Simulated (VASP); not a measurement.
# Be3ZnSe4 (Pm-3m) in VASP: further runs

Be3ZnSe4 is run at these levels: PBE; tasks: relaxation of cell and atoms.

Program: VASP 6.6.1. These are calculated values, not measurements. Logs are shortened: lines on timing, memory, paths and dates and some standing lists are left out, and cuts for length are marked.

### Step 1. The cell of the first run

It takes space group Pm-3m (No. 221, cubic). Conventional cell: a = 5.575 Å, b = 5.575 Å, c = 5.575 Å, α = 90.00°, β = 90.00°, γ = 90.00°. Within 3.7 Å of Be (site symmetry 4/mmm) lie 2 Zn at 2.79 Å and 4 Se at 2.79 Å. Zn (site symmetry m-3m) has 6 Be at 2.79 Å within 3.7 Å. Within 3.7 Å of Se (site symmetry m-3m) lie 6 Se at 2.79 Å. Se (site symmetry 4/mmm) has 4 Be at 2.79 Å and 2 Se at 2.79 Å within 3.7 Å.

The cell was generated, and may not be a known phase.

### Step 2. Relaxation of cell and atoms, PBE

The input, INCAR:

```
PREC     = Accurate       # precision mode
ENCUT    = 600            # plane-wave cutoff, eV
EDIFF    = 1E-7           # SCF threshold, eV
ISMEAR   = 0              # smearing method
SIGMA    = 0.15           # smearing width, eV
LREAL    = False          # projectors in reciprocal space
LASPH    = True           # aspherical terms in the spheres
NELM     = 120            # most SCF steps
ALGO     = Normal         # electronic algorithm
ISIF     = 3              # what is computed and relaxed
LWAVE    = False          # write WAVECAR
LCHARG   = False          # write CHGCAR
GGA      = PE             # functional
IBRION   = 2              # ionic algorithm
NSW      = 36             # ionic steps
EDIFFG   = -0.08          # ionic threshold
GGA_COMPAT= False        
NELMIN   = 4
```

The input, KPOINTS:

```
regular mesh
0
Gamma
  2 2 2
```

The input, POSCAR:

```
Be3ZnSe4
1.0
    5.5751840900      0.0000000000      0.0000000000
    0.0000000000      5.5751840900      0.0000000000
    0.0000000000      0.0000000000      5.5751840900
Be Zn Se
3 1 4
Direct
    0.0000000000      0.5000000000      0.5000000000
    0.5000000000      0.0000000000      0.5000000000
    0.5000000000      0.5000000000      0.0000000000
    0.5000000000      0.5000000000      0.5000000000
    0.0000000000      0.0000000000      0.0000000000
    0.5000000000      0.0000000000      0.0000000000
    0.0000000000      0.5000000000      0.0000000000
    0.0000000000      0.0000000000      0.5000000000
```

Potentials or basis: VASP PAW PBE potentials, release 64 (Be, Zn, Se).

On the command line:

```bash
cat potpaw_PBE.64/Be/POTCAR potpaw_PBE.64/Zn/POTCAR potpaw_PBE.64/Se/POTCAR > POTCAR
mpirun -np 1 vasp_std > vasp.out
```

OUTCAR:

```text
PREC = Accurate
   ENCUT = 600
   EDIFF = 1E-7
   ISMEAR = 0
   LREAL = False
   LASPH = True
   NELM = 120
   ISIF = 3
   GGA = PE
   IBRION = 2
   NSW = 36
   EDIFFG = -0.08
   NELMIN = 4

 ion  position               nearest neighbor table
   1  0.000  0.500  0.500-
   2  0.500  0.000  0.500-
   3  0.500  0.500  0.000-
   4  0.500  0.500  0.500-
   5  0.000  0.000  0.000-   6 2.79   7 2.79   8 2.79   8 2.79   7 2.79   6 2.79
   6  0.500  0.000  0.000-   5 2.79   5 2.79
   7  0.000  0.500  0.000-   5 2.79   5 2.79
   8  0.000  0.000  0.500-   5 2.79   5 2.79

  LATTYP: Found a simple cubic cell.
 ALAT       =     5.5751840900

  Lattice vectors:

 A1 = (   5.5751840900,   0.0000000000,   0.0000000000)
 A2 = (   0.0000000000,   5.5751840900,   0.0000000000)
 A3 = (   0.0000000000,   0.0000000000,   5.5751840900)

Analysis of symmetry for initial positions (statically):
=====================================================================
 Subroutine PRICEL returns:
 Original cell was already a primitive cell.

 Routine SETGRP: Setting up the symmetry group for a
 simple cubic supercell.

 Subroutine GETGRP returns: Found 48 space group operations
 (whereof 48 operations were pure point group operations)
 out of a pool of 48 trial point group operations.

The static configuration has the point symmetry O_h .

Analysis of symmetry for dynamics (positions and initial velocities):
=====================================================================
 Subroutine PRICEL returns:
 Original cell was already a primitive cell.

 Routine SETGRP: Setting up the symmetry group for a
 simple cubic supercell.

 Subroutine GETGRP returns: Found 48 space group operations
 (whereof 48 operations were pure point group operations)
 out of a pool of 48 trial point group operations.

The dynamic configuration has the point symmetry O_h .

 Subroutine INISYM returns: Found 48 space group operations
 (whereof 48 operations are pure point group operations),
 and found     1 'primitive' translations

----------------------------------------------------------------------------------------

                                     Primitive cell

  volume of cell :     173.2916

  direct lattice vectors                    reciprocal lattice vectors
     5.575184090  0.000000000  0.000000000     0.179366275  0.000000000  0.000000000
     0.000000000  5.575184090  0.000000000     0.000000000  0.179366275  0.000000000
     0.000000000  0.000000000  5.575184090     0.000000000  0.000000000  0.179366275

  length of vectors
     5.575184090  5.575184090  5.575184090     0.179366275  0.179366275  0.179366275

  position of ions in fractional coordinates (direct lattice)
     0.000000000  0.500000000  0.500000000
     0.500000000  0.000000000  0.500000000
     0.500000000  0.500000000  0.000000000
     0.500000000  0.500000000  0.500000000
     0.000000000  0.000000000  0.000000000
     0.500000000  0.000000000  0.000000000
     0.000000000  0.500000000  0.000000000
     0.000000000  0.000000000  0.500000000

  ion indices of the primitive-cell ions
   primitive index   ion index
                 1           1
                 2           2
                 3           3
                 4           4
                 5           5
                 6           6
                 7           7
                 8           8

----------------------------------------------------------------------------------------

 KPOINTS: regular mesh

Automatic generation of k-mesh.
 Grid dimensions read from file:
 generate k-points for:    2    2    2

 Generating k-lattice:

  Cartesian coordinates                     Fractional coordinates (reciprocal lattice)
     0.089683137  0.000000000  0.000000000     0.500000000  0.000000000  0.000000000
     0.000000000  0.089683137  0.000000000     0.000000000  0.500000000  0.000000000
     0.000000000  0.000000000  0.089683137     0.000000000  0.000000000  0.500000000

  Length of vectors
     0.089683137  0.089683137  0.089683137

  Shift w.r.t. Gamma in fractional coordinates (k-lattice)
     0.000000000  0.000000000  0.000000000

 Subroutine IBZKPT returns following result:
 ===========================================

 Found      4 irreducible k-points:

 Following reciprocal coordinates:
            Coordinates               Weight
  0.000000  0.000000  0.000000      1.000000
  0.500000  0.000000  0.000000      3.000000
  0.500000  0.500000  0.000000      3.000000
  0.500000  0.500000  0.500000      1.000000
   k-points           NKPTS =      4   k-points in BZ     NKDIM =      4   number of bands    NBANDS=     26
   number of dos      NEDOS =    301   number of ions     NIONS =      8
   total plane-waves  NPLWV = 110592
   dimension x,y,z NGX =    48 NGY =   48 NGZ =   48
   dimension x,y,z NGXF=    96 NGYF=   96 NGZF=   96
   ions per type =               3   1   4
   NGX,Y,Z   is equivalent  to a cutoff of  14.31, 14.31, 14.31 a.u.
   NGXF,Y,Z  is equivalent  to a cutoff of  28.63, 28.63, 28.63 a.u.
 SYSTEM =  unknown system
   PREC   = accura    normal or accurate (medium, high low for compatibility)
   ISTART =      0    job   : 0-new  1-cont  2-samecut
   ICHARG =      2    charge: 1-file 2-atom 10-const
   ISPIN  =      1    spin polarized calculation?
   LNONCOLLINEAR =      F non collinear calculations
   LSORBIT =      F    spin-orbit coupling
   LASPH  =      T    aspherical Exc in radial PAW
   ENCUT  =  600.0 eV  44.10 Ry    6.64 a.u.  11.14 11.14 11.14*2*pi/ulx,y,z
   NELM   =    120;   NELMIN=  4; NELMDL= -5     # of ELM steps
   EDIFF  = 0.1E-06   stopping-criterion for ELM
   LREAL  =      F    real-space projection
   EDIFFG = -.8E-01   stopping-criterion for IOM
   NSW    =     36    number of steps for IOM
   IBRION =      2    ionic relax: 0-MD 1-quasi-New 2-CG
   NFREE  =      1    steps in history (QN), initial steepest desc. (CG)
   ISIF   =      3    stress and relaxation
   ISYM   =      2    0-nonsym 1-usesym 2-fastsym
   POTIM  = 0.5000    time-step for ionic-motion
   TEBEG  =    0.0;   TEEND  =   0.0 temperature during run
   PSTRESS=    0.0 pullay stress
   NELECT =      42.0000    total number of electrons
   NUPDOWN=      -1.0000    fix difference up-down
   EMIN   =  10.00;   EMAX   =-10.00  energy-range for DOS
   EFERMI =   0.00;   METHOD = LEGACY
   ISMEAR =     0;   SIGMA  =   0.15  broadening in eV -4-tet -1-fermi 0-gaus
   EFERMI_NEDOS =   21; number of points for ismear=-14 and -15
   IALGO  =     38    algorithm
   IMIX   =      4    mixing-type and parameters
     AMIX     =   0.40;   BMIX     =  1.00
     AMIX_MAG =   1.60;   BMIX_MAG =  1.00
  volume/ion in A,a.u.               =      21.66       146.18
  Fermi-wavevector in a.u.,A,eV,Ry     =   1.020701  1.928846 14.174976  1.041831
  Thomas-Fermi vector in A             =   2.154285
   LORBIT       =      0    0 simple, 1 ext, 2 COOP (PROOUT), +10 PAW based schemes
   GGA     = PE    functional components
   LHFCALC =     F    Hartree Fock is set to
   AEXX    =    0.0000 exact exchange contribution
   IVDW    =     0    specifies the selected vdW correction
   LEPSILON=     F    determine dielectric tensor
   LRPA    =     F    only Hartree local field effects (RPA)
 conjugate gradient relaxation of ions
 non-spin polarized calculation
 Gauss-broadening in eV      SIGMA  =   0.15
  energy-cutoff  :      600.00
  volume of cell :      173.29
 maximum number of plane-waves:      5832
 NGX is ok and might be reduce to    48

--------------------------------------- Ionic step        1  -------------------------------------------

 number of electron      42.0000017 magnetization

 Free energy of the ion-electron system (eV)
  ---------------------------------------------------
  ext. energy  EPLUGINS =         0.00000000
  ---------------------------------------------------
  free energy    TOTEN  =       -23.17471219 eV

  energy without entropy =      -23.11982493  energy(sigma->0) =      -23.14726856

------------------------ aborting loop because EDIFF is reached ----------------------------------------

  FORCE on cell =-STRESS in cart. coord.  units (eV):
  Direction    XX          YY          ZZ          XY          YZ          ZX
  --------------------------------------------------------------------------------------
  -------------------------------------------------------------------------------------
  Total       -9.4304894     -9.4304894     -9.4304894      0.0000000     -0.0000000     -0.0000000
  in kB      -87.1901007    -87.1901007    -87.1901007      0.0000000     -0.0000000     -0.0000000
  external PRESSURE =     -87.1901007 kB  Pullay stress =       0.0000000 kB
[... 69 lines left out ...]
  energy  without entropy=      -24.2384441745  energy(sigma->0) =      -24.25006027

--------------------------------------- Ionic step        3  -------------------------------------------

 number of electron      41.9999993 magnetization

 Free energy of the ion-electron system (eV)
  ---------------------------------------------------
  ext. energy  EPLUGINS =         0.00000000
  ---------------------------------------------------
  free energy    TOTEN  =       -24.29802263 eV

  energy without entropy =      -24.27371701  energy(sigma->0) =      -24.28586982

 E-fermi :   4.1906     XC(G=0):  -9.9694

 val. band max:        3.9793000394   @ k =   0.5000   0.5000   0.5000
 cond. band min:       4.1906205234   @ k =   0.0000   0.0000   0.0000
 fundamental gap:      0.2113204839
 Fermi energy:         4.1906132115

 k-point     1 :       0.0000    0.0000    0.0000
  band No.  band energies     occupation
      1     -11.3391      2.00000
      2      -8.3371      2.00000
      3      -8.3371      2.00000
      4      -6.0015      2.00000
      5      -3.0386      2.00000
      6      -3.0386      2.00000
[... 140 lines left out ...]
  FREE ENERGIE OF THE ION-ELECTRON SYSTEM (eV)
  ---------------------------------------------------
  free  energy   TOTEN  =       -24.2980226342 eV

  energy  without entropy=      -24.2737170112  energy(sigma->0) =      -24.28586982

 reached required accuracy - stopping structural energy minimisation
```

It took 1.7 min on 1 thread of Intel Xeon 8481C, shared host; peak memory 0.35 GiB.

Results:

```yaml
Free_energy: -24.2980 eV
Relaxed_volume: 17.57 Å³/atom
Relaxed_cell: a = 5.200 Å, b = 5.200 Å, c = 5.200 Å, α = 90.00°, β = 90.00°, γ = 90.00°
Space_group_after_relaxing_to_0.1_Å: Pm-3m (No. 221)
Energy_gained_by_relaxing: 140.4 meV/atom
Ionic_steps: 3
Pressure_after_relaxing: 0.0 GPa
Band_gap_on_the_k_mesh: zero (bands 21 and 22 overlap by 0.76 eV)
```

The path:
```
step  energy change (eV)  largest force (eV/Å)  pressure (GPa)  volume (Å³)
   1              0.0000                0.0000           -8.72       173.29
   2             -1.0870                0.0000           -2.34       145.38
   3             -1.1233                0.0000           -0.02       140.57
```

Final structure:
```xyz
8
Lattice="5.1996 0.0000 0.0000 0.0000 5.1996 0.0000 0.0000 0.0000 5.1996" Properties=species:S:1:pos:R:3 pbc="T T T"
Be    0.0000    2.5998    2.5998
Be    2.5998    0.0000    2.5998
Be    2.5998    2.5998    0.0000
Zn    2.5998    2.5998    2.5998
Se    0.0000    0.0000    0.0000
Se    2.5998    0.0000    0.0000
Se    0.0000    2.5998    0.0000
Se    0.0000    0.0000    2.5998
```

Levels at points of the mesh, in eV from the Fermi level:
```tsv
k point	band 19	band 20	band 21	band 22	band 23	band 24
(0.00, 0.00, 0.00)	-2.96	0.00	0.00	1.63	1.63	1.63
(0.50, 0.00, 0.00)	-1.75	-0.98	0.26	0.65	0.65	3.39
(0.50, 0.50, 0.00)	-1.16	-1.05	-0.86	-0.51	2.05	2.05
(0.50, 0.50, 0.50)	-0.95	-0.95	-0.95	-0.21	2.99	2.99
```

Caveat: the k points lie up to 0.60 Å⁻¹ apart in the final cell, too coarse for converged energies and pressures of a metal; the volume moved by over 15 % at a fixed basis, so the end points are rough; semilocal functionals underestimate gaps, and a narrow one can read as zero.

### Step 3. Relaxation of cell and atoms, PBE

This run uses another cell than the first one, of 20.46 Å³/atom.

The input, INCAR:

```
SYSTEM = Be3ZnSe4
  PREC = Accurate
  ENCUT = 600
  EDIFF = 1E-7
  ISMEAR = 0
  SIGMA = 0.15
  LREAL = .False.
  LASPH = .True.
  NELM = 120
  ALGO = Normal
  ISIF = 3
  LWAVE = .False.
  LCHARG = .False.
  GGA = PE
  IBRION = 2
  NSW = 36
  EDIFFG = -0.08
  GGA_COMPAT = .False.
  NELMIN = 4
```

The input, KPOINTS:

```
Automatic mesh
0
Gamma
  2 2 2
  0 0 0
```

The input, POSCAR:

```
Be3ZnSe4
1.0
    5.4702696500      0.0000000000      0.0000000000
    0.0000000000      5.4702696500      0.0000000000
    0.0000000000      0.0000000000      5.4702696500
Be Zn Se
3 1 4
Direct
    0.0000000000      0.5000000000      0.5000000000
    0.5000000000      0.0000000000      0.5000000000
    0.5000000000      0.5000000000      0.0000000000
    0.0000000000      0.0000000000      0.0000000000
    0.5000000000      0.0000000000      0.0000000000
    0.0000000000      0.5000000000      0.0000000000
    0.0000000000      0.0000000000      0.5000000000
    0.5000000000      0.5000000000      0.5000000000
```

Potentials or basis: VASP PAW PBE potentials, release 64 (Be, Zn, Se).

On the command line:

```bash
cat potpaw_PBE.64/Be/POTCAR potpaw_PBE.64/Zn/POTCAR potpaw_PBE.64/Se/POTCAR > POTCAR
mpirun -np 1 vasp_std > vasp.out
```

Run time: 62 s. Hardware: 1 thread of Intel Xeon 8481C, shared host; peak memory 0.34 GiB.

Results (log left out):

```yaml
Free_energy: -27.5498 eV
Relaxed_volume: 16.65 Å³/atom
Relaxed_cell: a = 5.107 Å, b = 5.107 Å, c = 5.107 Å, α = 90.00°, β = 90.00°, γ = 90.00°
Space_group_after_relaxing_to_0.1_Å: Pm-3m (No. 221)
Energy_gained_by_relaxing: 156.6 meV/atom
Ionic_steps: 2
Pressure_after_relaxing: -0.3 GPa
Band_gap_on_the_k_mesh: zero (bands 21 and 22 overlap by 0.37 eV)
```

The path:
```tsv
step	energy change (eV)	largest force (eV/Å)	pressure (GPa)	volume (Å³)
1	0.0000	0.0000	-10.76	163.69
2	-1.2528	0.0000	-0.31	133.23
```

Final structure:
```
Be Zn Se
1.0
     5.10746    0.00000    0.00000
     0.00000    5.10746    0.00000
     0.00000    0.00000    5.10746
Be Zn Se
3 1 4
Cartesian
  0.0000 2.5537 2.5537
  2.5537 0.0000 2.5537
  2.5537 2.5537 0.0000
  0.0000 0.0000 0.0000
  2.5537 0.0000 0.0000
  0.0000 2.5537 0.0000
  0.0000 0.0000 2.5537
  2.5537 2.5537 2.5537
```

Levels at points of the mesh, in eV from the Fermi level:
| k point | band 18 | band 19 | band 20 | band 21 | band 22 | band 23 | band 24 | band 25 |
| --- | --- | --- | --- | --- | --- | --- | --- | --- |
| (0.00, 0.00, 0.00) | -2.65 | -0.66 | -0.29 | -0.29 | -0.29 | 0.02 | 0.02 | 2.37 |
| (0.50, 0.00, 0.00) | -1.75 | -1.75 | -1.63 | -1.63 | 2.13 | 2.48 | 3.78 | 3.83 |
| (0.50, 0.50, 0.00) | -0.65 | -0.53 | -0.53 | -0.15 | 3.04 | 3.14 | 3.27 | 3.27 |
| (0.50, 0.50, 0.50) | -0.24 | -0.24 | 0.08 | 0.08 | 3.11 | 3.11 | 3.11 | 3.14 |

Caveat: the k points lie up to 0.62 Å⁻¹ apart in the final cell; the volume moved by over 15 % at a fixed basis, so the end points are rough; semilocal functionals underestimate gaps, and a narrow one can read as zero.

The gap in the log of VASP goes by the Fermi energy; the results here count the filled bands.